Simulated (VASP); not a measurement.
# Al2W3 (Pm-3m) in VASP: a series of runs

The runs below take Al2W3 through relaxation of cell and atoms, single point, with PBE.

Everything below comes from runs of VASP 6.6.1. Logs are shortened: lines on timing, memory, paths and dates and some standing lists are left out, and cuts for length are marked.

### Step 1. The cell of the first run

It takes space group Pm-3m (No. 221, cubic). The conventional cell has a = 4.534 Å, b = 4.534 Å, c = 4.534 Å, α = 90.00°, β = 90.00°, γ = 90.00°. Within 3.0 Å of Al (site symmetry m-3m) lie 6 W at 2.27 Å. Within 4.2 Å of Al (site symmetry m-3m) lie 12 W at 3.21 Å and 8 Al at 3.93 Å. Within 3.0 Å of W (site symmetry 4/mmm) lie 2 Al at 2.27 Å.

The cell was generated, and may not be a known phase.

### Step 2. Relaxation of cell and atoms, PBE

Input file INCAR:

```
  PREC = Accurate
  ENCUT = 500
  EDIFF = 1E-7
  ISMEAR = 0
  SIGMA = 0.2
  LREAL = F
  LASPH = T
  NELM = 120
  ALGO = Normal
  ISIF = 3
  LWAVE = F
  LCHARG = F
  GGA = PE
  IBRION = 2
  NSW = 36
  EDIFFG = -0.08
  GGA_COMPAT = F
  NELMIN = 4
```

Input file KPOINTS:

```
Automatic mesh
0
Gamma
  4 4 4
```

Input file POSCAR:

```
Al2W3
1.0
    4.5336715900      0.0000000000      0.0000000000
    0.0000000000      4.5336715900      0.0000000000
    0.0000000000      0.0000000000      4.5336715900
Al W
2 3
Direct
    0.0000000000      0.0000000000      0.0000000000
    0.5000000000      0.5000000000      0.5000000000
    0.5000000000      0.0000000000      0.0000000000
    0.0000000000      0.5000000000      0.0000000000
    0.0000000000      0.0000000000      0.5000000000
```

Potentials or basis: VASP PAW PBE potentials, release 64 (Al, W_sv).

On the command line:

```sh
$ cat potpaw_PBE.64/Al/POTCAR potpaw_PBE.64/W_sv/POTCAR > POTCAR
$ mpirun -np 1 vasp_std > vasp.out
```

OUTCAR:

```text
PREC = Accurate
   ENCUT = 500
   EDIFF = 1E-7
   ISMEAR = 0
   LREAL = F
   LASPH = T
   NELM = 120
   ISIF = 3
   GGA = PE
   IBRION = 2
   NSW = 36
   EDIFFG = -0.08
   NELMIN = 4

 ion  position               nearest neighbor table
   1  0.000  0.000  0.000-   3 2.27   4 2.27   5 2.27   5 2.27   4 2.27   3 2.27
   2  0.500  0.500  0.500-   3 3.21   4 3.21   5 3.21   3 3.21   4 3.21   3 3.21   5 3.21   3 3.21
                             4 3.21   5 3.21   4 3.21   5 3.21
   3  0.500  0.000  0.000-   1 2.27   1 2.27   4 3.21   5 3.21   2 3.21   5 3.21   2 3.21   4 3.21
                             2 3.21   2 3.21   4 3.21   5 3.21   5 3.21   4 3.21
   4  0.000  0.500  0.000-   1 2.27   1 2.27   3 3.21   5 3.21   2 3.21   5 3.21   2 3.21   3 3.21
                             5 3.21   5 3.21   2 3.21   3 3.21   2 3.21   3 3.21
   5  0.000  0.000  0.500-   1 2.27   1 2.27   3 3.21   4 3.21   2 3.21   3 3.21   4 3.21   2 3.21
                             4 3.21   4 3.21   2 3.21   3 3.21   3 3.21   2 3.21

  LATTYP: Found a simple cubic cell.
 ALAT       =     4.5336715900

  Lattice vectors:

 A1 = (   4.5336715900,   0.0000000000,   0.0000000000)
 A2 = (   0.0000000000,   4.5336715900,   0.0000000000)
 A3 = (   0.0000000000,   0.0000000000,   4.5336715900)

Analysis of symmetry for initial positions (statically):
=====================================================================
 Subroutine PRICEL returns:
 Original cell was already a primitive cell.

 Routine SETGRP: Setting up the symmetry group for a
 simple cubic supercell.

 Subroutine GETGRP returns: Found 48 space group operations
 (whereof 48 operations were pure point group operations)
 out of a pool of 48 trial point group operations.

The static configuration has the point symmetry O_h .

Analysis of symmetry for dynamics (positions and initial velocities):
=====================================================================
 Subroutine PRICEL returns:
 Original cell was already a primitive cell.

 Routine SETGRP: Setting up the symmetry group for a
 simple cubic supercell.

 Subroutine GETGRP returns: Found 48 space group operations
 (whereof 48 operations were pure point group operations)
 out of a pool of 48 trial point group operations.

The dynamic configuration has the point symmetry O_h .

 Subroutine INISYM returns: Found 48 space group operations
 (whereof 48 operations are pure point group operations),
 and found     1 'primitive' translations

----------------------------------------------------------------------------------------

                                     Primitive cell

  volume of cell :      93.1859

  direct lattice vectors                    reciprocal lattice vectors
     4.533671590  0.000000000  0.000000000     0.220571777  0.000000000  0.000000000
     0.000000000  4.533671590  0.000000000     0.000000000  0.220571777  0.000000000
     0.000000000  0.000000000  4.533671590     0.000000000  0.000000000  0.220571777

  length of vectors
     4.533671590  4.533671590  4.533671590     0.220571777  0.220571777  0.220571777

  position of ions in fractional coordinates (direct lattice)
     0.000000000  0.000000000  0.000000000
     0.500000000  0.500000000  0.500000000
     0.500000000  0.000000000  0.000000000
     0.000000000  0.500000000  0.000000000
     0.000000000  0.000000000  0.500000000

  ion indices of the primitive-cell ions
   primitive index   ion index
                 1           1
                 2           2
                 3           3
                 4           4
                 5           5

----------------------------------------------------------------------------------------

 KPOINTS: Automatic mesh

Automatic generation of k-mesh.
 Grid dimensions read from file:
 generate k-points for:    4    4    4

 Generating k-lattice:

  Cartesian coordinates                     Fractional coordinates (reciprocal lattice)
     0.055142944  0.000000000  0.000000000     0.250000000  0.000000000  0.000000000
     0.000000000  0.055142944  0.000000000     0.000000000  0.250000000  0.000000000
     0.000000000  0.000000000  0.055142944     0.000000000  0.000000000  0.250000000

  Length of vectors
     0.055142944  0.055142944  0.055142944

  Shift w.r.t. Gamma in fractional coordinates (k-lattice)
     0.000000000  0.000000000  0.000000000

 Subroutine IBZKPT returns following result:
 ===========================================

 Found     10 irreducible k-points:

 Following reciprocal coordinates:
            Coordinates               Weight
  0.000000  0.000000  0.000000      1.000000
  0.250000  0.000000  0.000000      6.000000
  0.500000  0.000000  0.000000      3.000000
  0.250000  0.250000  0.000000     12.000000
  0.500000  0.250000  0.000000     12.000000
  0.500000  0.500000  0.000000      3.000000
  0.250000  0.250000  0.250000      8.000000
  0.500000  0.250000  0.250000     12.000000
  0.500000  0.500000  0.250000      6.000000
  0.500000  0.500000  0.500000      1.000000
   k-points           NKPTS =     10   k-points in BZ     NKDIM =     10   number of bands    NBANDS=     28
   number of dos      NEDOS =    301   number of ions     NIONS =      5
   total plane-waves  NPLWV =  46656
   dimension x,y,z NGX =    36 NGY =   36 NGZ =   36
   dimension x,y,z NGXF=    72 NGYF=   72 NGZF=   72
   ions per type =               2   3
   NGX,Y,Z   is equivalent  to a cutoff of  13.20, 13.20, 13.20 a.u.
   NGXF,Y,Z  is equivalent  to a cutoff of  26.40, 26.40, 26.40 a.u.
 SYSTEM =  unknown system
   PREC   = accura    normal or accurate (medium, high low for compatibility)
   ISTART =      0    job   : 0-new  1-cont  2-samecut
   ICHARG =      2    charge: 1-file 2-atom 10-const
   ISPIN  =      1    spin polarized calculation?
   LNONCOLLINEAR =      F non collinear calculations
   LSORBIT =      F    spin-orbit coupling
   LASPH  =      T    aspherical Exc in radial PAW
   ENCUT  =  500.0 eV  36.75 Ry    6.06 a.u.   8.27  8.27  8.27*2*pi/ulx,y,z
   NELM   =    120;   NELMIN=  4; NELMDL= -5     # of ELM steps
   EDIFF  = 0.1E-06   stopping-criterion for ELM
   LREAL  =      F    real-space projection
   EDIFFG = -.8E-01   stopping-criterion for IOM
   NSW    =     36    number of steps for IOM
   IBRION =      2    ionic relax: 0-MD 1-quasi-New 2-CG
   NFREE  =      1    steps in history (QN), initial steepest desc. (CG)
   ISIF   =      3    stress and relaxation
   ISYM   =      2    0-nonsym 1-usesym 2-fastsym
   POTIM  = 0.5000    time-step for ionic-motion
   TEBEG  =    0.0;   TEEND  =   0.0 temperature during run
   PSTRESS=    0.0 pullay stress
   NELECT =      48.0000    total number of electrons
   NUPDOWN=      -1.0000    fix difference up-down
   EMIN   =  10.00;   EMAX   =-10.00  energy-range for DOS
   EFERMI =   0.00;   METHOD = LEGACY
   ISMEAR =     0;   SIGMA  =   0.20  broadening in eV -4-tet -1-fermi 0-gaus
   EFERMI_NEDOS =   21; number of points for ismear=-14 and -15
   IALGO  =     38    algorithm
   IMIX   =      4    mixing-type and parameters
     AMIX     =   0.40;   BMIX     =  1.00
     AMIX_MAG =   1.60;   BMIX_MAG =  1.00
  volume/ion in A,a.u.               =      18.64       125.77
  Fermi-wavevector in a.u.,A,eV,Ry     =   1.312316  2.479918 23.431600  1.722174
  Thomas-Fermi vector in A             =   2.442717
   LORBIT       =      0    0 simple, 1 ext, 2 COOP (PROOUT), +10 PAW based schemes
   GGA     = PE    functional components
   LHFCALC =     F    Hartree Fock is set to
   AEXX    =    0.0000 exact exchange contribution
   IVDW    =     0    specifies the selected vdW correction
   LEPSILON=     F    determine dielectric tensor
   LRPA    =     F    only Hartree local field effects (RPA)
 conjugate gradient relaxation of ions
 non-spin polarized calculation
 Gauss-broadening in eV      SIGMA  =   0.20
  energy-cutoff  :      500.00
  volume of cell :       93.19
 maximum number of plane-waves:      2392
 NGX is ok and might be reduce to    36

--------------------------------------- Ionic step        1  -------------------------------------------

 number of electron      47.9999985 magnetization

 Free energy of the ion-electron system (eV)
  ---------------------------------------------------
  ext. energy  EPLUGINS =         0.00000000
  ---------------------------------------------------
  free energy    TOTEN  =       -37.47651062 eV

  energy without entropy =      -37.34338702  energy(sigma->0) =      -37.40994882

------------------------ aborting loop because EDIFF is reached ----------------------------------------

  FORCE on cell =-STRESS in cart. coord.  units (eV):
  Direction    XX          YY          ZZ          XY          YZ          ZX
  --------------------------------------------------------------------------------------
  -------------------------------------------------------------------------------------
  Total        0.4833579      0.4833579      0.4833579     -0.0000000     -0.0000000      0.0000000
  in kB        8.3105398      8.3105398      8.3105398     -0.0000000     -0.0000000      0.0000000
  external PRESSURE =       8.3105398 kB  Pullay stress =       0.0000000 kB

 VOLUME and BASIS-vectors are now :
 -----------------------------------------------------------------------------
  energy-cutoff  :      500.00
  volume of cell :       93.19
      direct lattice vectors                 reciprocal lattice vectors
     4.533671590  0.000000000  0.000000000     0.220571777  0.000000000  0.000000000
     0.000000000  4.533671590  0.000000000     0.000000000  0.220571777  0.000000000
     0.000000000  0.000000000  4.533671590     0.000000000  0.000000000  0.220571777

 POSITION                                       TOTAL-FORCE (eV/Angst)
 -----------------------------------------------------------------------------------
      0.00000      0.00000      0.00000         0.000000      0.000000      0.000000
      2.26684      2.26684      2.26684         0.000000      0.000000      0.000000
      2.26684      0.00000      0.00000         0.000000      0.000000      0.000000
      0.00000      2.26684      0.00000         0.000000      0.000000      0.000000
      0.00000      0.00000      2.26684         0.000000      0.000000      0.000000
 -----------------------------------------------------------------------------------
    total drift:                                0.000000      0.000000     -0.000000

  FREE ENERGIE OF THE ION-ELECTRON SYSTEM (eV)
  ---------------------------------------------------
  free  energy   TOTEN  =       -37.4765106228 eV
[... 26 lines left out ...]
 POSITION                                       TOTAL-FORCE (eV/Angst)
 -----------------------------------------------------------------------------------
      0.00000      0.00000      0.00000         0.000000     -0.000000      0.000000
      2.27741      2.27741      2.27741         0.000000     -0.000000      0.000000
      2.27741      0.00000      0.00000         0.000000     -0.000000      0.000000
     -0.00000      2.27741      0.00000         0.000000     -0.000000      0.000000
     -0.00000     -0.00000      2.27741        -0.000000      0.000000      0.000000
 -----------------------------------------------------------------------------------
    total drift:                                0.000000      0.000000     -0.000000

  FREE ENERGIE OF THE ION-ELECTRON SYSTEM (eV)
  ---------------------------------------------------
  free  energy   TOTEN  =       -37.4749897078 eV

  energy  without entropy=      -37.3397676127  energy(sigma->0) =      -37.40737866

--------------------------------------- Ionic step        3  -------------------------------------------

 number of electron      47.9999986 magnetization

 Free energy of the ion-electron system (eV)
  ---------------------------------------------------
  ext. energy  EPLUGINS =         0.00000000
  ---------------------------------------------------
  free energy    TOTEN  =       -37.47787235 eV

  energy without entropy =      -37.34390251  energy(sigma->0) =      -37.41088743

 E-fermi :   7.5523     XC(G=0): -11.4033

 val. band max:        7.4937151271   @ k =   0.5000   0.2500   0.2500
 cond. band min:       7.6259805226   @ k =   0.2500   0.2500   0.2500
 fundamental gap:      0.1322653955
 Fermi energy:         7.5523404607

 k-point     1 :       0.0000    0.0000    0.0000
  band No.  band energies     occupation
      1     -66.4474      2.00000
      2     -66.4263      2.00000
      3     -66.4263      2.00000
      4     -30.7735      2.00000
      5     -30.7735      2.00000
      6     -30.7735      2.00000
[... 20 lines left out ...]
     27       8.1204      0.00006
     28      10.4728      0.00000
[... 290 lines left out ...]
 VOLUME and BASIS-vectors are now :
 -----------------------------------------------------------------------------
  energy-cutoff  :      500.00
  volume of cell :       93.72
      direct lattice vectors                 reciprocal lattice vectors
     4.542243395  0.000000000  0.000000000     0.220155530  0.000000000  0.000000000
    -0.000000000  4.542243395  0.000000000    -0.000000000  0.220155530  0.000000000
    -0.000000000 -0.000000000  4.542243395    -0.000000000 -0.000000000  0.220155530

 POSITION                                       TOTAL-FORCE (eV/Angst)
 -----------------------------------------------------------------------------------
      0.00000      0.00000      0.00000         0.000000      0.000000      0.000000
      2.27112      2.27112      2.27112         0.000000      0.000000      0.000000
      2.27112      0.00000      0.00000         0.000000      0.000000      0.000000
     -0.00000      2.27112      0.00000        -0.000000      0.000000      0.000000
     -0.00000     -0.00000      2.27112        -0.000000     -0.000000      0.000000
 -----------------------------------------------------------------------------------
    total drift:                                0.000000      0.000000     -0.000000

  FREE ENERGIE OF THE ION-ELECTRON SYSTEM (eV)
  ---------------------------------------------------
  free  energy   TOTEN  =       -37.4778723525 eV

  energy  without entropy=      -37.3439025136  energy(sigma->0) =      -37.41088743

 reached required accuracy - stopping structural energy minimisation
```

Run time: 64 s. Hardware: 1 thread of Intel Xeon 8481C, shared host; peak memory 0.22 GiB.

Results:

* Free energy: -37.4779 eV
* Relaxed volume: 18.74 Å³/atom
* Relaxed cell: a = 4.542 Å, b = 4.542 Å, c = 4.542 Å, α = 90.00°, β = 90.00°, γ = 90.00°
* Space group after relaxing (to 0.1 Å): Pm-3m (No. 221)
* Energy gained by relaxing: 0.3 meV/atom
* Ionic steps: 3
* Pressure after relaxing: 0.0 GPa
* Band gap on the k mesh: zero (bands 24 and 25 overlap by 0.93 eV)

Step by step:
```
step  energy change (eV)  largest force (eV/Å)  pressure (GPa)  volume (Å³)
   1              0.0000                0.0000            0.83        93.19
   2              0.0015                0.0000           -1.17        94.50
   3             -0.0014                0.0000            0.01        93.72
```

Final structure:
```
Al W
1.0
     4.54224    0.00000    0.00000
     0.00000    4.54224    0.00000
     0.00000    0.00000    4.54224
Al W
2 3
Direct
  0.00000 0.00000 0.00000
  0.50000 0.50000 0.50000
  0.50000 0.00000 0.00000
  0.00000 0.50000 0.00000
  0.00000 0.00000 0.50000
```

Levels at points of the mesh, in eV from the Fermi level:
```
           k point  band 20  band 21  band 22  band 23  band 24  band 25  band 26  band 27  band 28
(0.00, 0.00, 0.00)    -0.59    -0.59    -0.59     0.39     0.39     0.57     0.57     0.57     2.92
(0.50, 0.00, 0.00)    -1.99    -1.99    -1.16    -0.34    -0.11     0.43     0.43     0.46     0.79
(0.50, 0.50, 0.00)    -2.22    -1.37    -1.37    -0.40    -0.39    -0.39     0.49     0.97     1.19
(0.50, 0.50, 0.50)    -1.48    -0.72    -0.72    -0.72    -0.54    -0.54    -0.54     1.26     1.26
```

Caveat: spin-orbit coupling is left out, which moves the levels of the heavy elements.

### Step 3. Single point, PBE

Input file INCAR:

```
SYSTEM = Al2W3
PREC = Accurate ; ENCUT = 500
EDIFF = 1E-6 ; ISMEAR = 0
SIGMA = 0.2 ; LREAL = .FALSE.
LASPH = .TRUE. ; NELM = 120
ALGO = Normal ; ISIF = 2
LWAVE = .FALSE. ; LCHARG = .FALSE.
GGA = PE ; NBANDS = 59
GGA_COMPAT = .FALSE.
```

Input file KPOINTS:

```
regular mesh
0
G
  3 3 3
  0 0 0
```

Input file POSCAR:

```
Al2W3
1.0
    0.0000000000      4.5401878366      4.5401878366
    4.5401878366      0.0000000000      4.5401878366
    4.5401878366      4.5401878366      0.0000000000
Al W
4 6
Direct
    0.0000000000      0.0000000000      0.0000000000
    0.2500000000      0.2500000000      0.2500000000
    0.7500000000      0.7500000000      0.7500000000
    0.5000000000      0.5000000000      0.5000000000
    0.2500072517      0.7499927483      0.7499927483
    0.7499927483      0.2500072517      0.2500072517
    0.7499927483      0.2500072517      0.7499927483
    0.2500072517      0.7499927483      0.2500072517
    0.7499927483      0.7499927483      0.2500072517
    0.2500072517      0.2500072517      0.7499927483
```

Potentials or basis: VASP PAW PBE potentials, release 64 (Al, W_sv).

On the command line:

```sh
$ cat potpaw_PBE.64/Al/POTCAR potpaw_PBE.64/W_sv/POTCAR > POTCAR
$ mpirun -np 1 vasp_std > vasp.out
```

Wall time 75 s (1 thread of Intel Xeon 8481C, shared host); peak memory 0.32 GiB.

It converged, with:

* Free energy: -75.0421 eV
* Pressure: 0.1 GPa
* Band gap on the k mesh: zero (bands 48 and 49 overlap by 0.21 eV)

Levels at points of the mesh, in eV from the Fermi level:
```csv
k point,band 46,band 47,band 48,band 49,band 50,band 51
"(0.00, 0.00, 0.00)",-0.58,-0.58,-0.58,0.35,0.35,0.55
```

Caveat: the k points lie up to 0.40 Å⁻¹ apart; spin-orbit coupling is left out, which moves the levels of the heavy elements.

The gap in the log of VASP goes by the Fermi energy; the results here count the filled bands.